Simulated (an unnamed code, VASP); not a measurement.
Mo in VASP and in the unnamed code

```
Mo
1.0
    -1.64716    1.64716    1.58381
     1.64716   -1.64716    1.58381
     1.64716    1.64716   -1.58381
Mo
1
Direct
  0.00000 0.00000 0.00000
```

Change from the starting cell: strain_xy = 0.04.

Alike in both runs: task single point; functional PBEsol; k mesh 12 × 12 × 12; occupations fermi-dirac, width 0.05 eV; no spin polarisation.

|  | VASP | unnamed code |
| --- | --- | --- |
| version | VASP 6.6.1 | unnamed code |
| potentials or method | VASP PAW PBE potentials, release 64 (Mo_sv), cutoff 500 eV | all-electron LAPW, scalar-relativistic |

|  | VASP | unnamed code | unnamed code less VASP |
| --- | --- | --- | --- |
| gap on the k mesh at the Fermi level (eV) | none | none | - |
| pressure (GPa) | -24.8 | -25.2 | -0.35 |
| traceless stress, the component that is largest in VASP (GPa) | 7.68 | 7.68 | +0.003 |

VASP's potentials were made for PBE, not for PBEsol. A gap of «none» marks a metal or a gap that the smearing closes. The unnamed code ran all-electron here, and VASP with PAW potentials.

Run times:

- unnamed code: 8 s of wall time on 1 thread of an Intel Xeon 6975P-C (Granite Rapids), started by `dft run input.yaml --threads 1 --pin off --max-ram 3072MiB --backend cpu --events-out ev --progress --plain --runs-dir out`.

Each run was timed once on a host shared with other jobs, which can slow it. A run may also have computed things that aren't shown. The unnamed code was a development build.
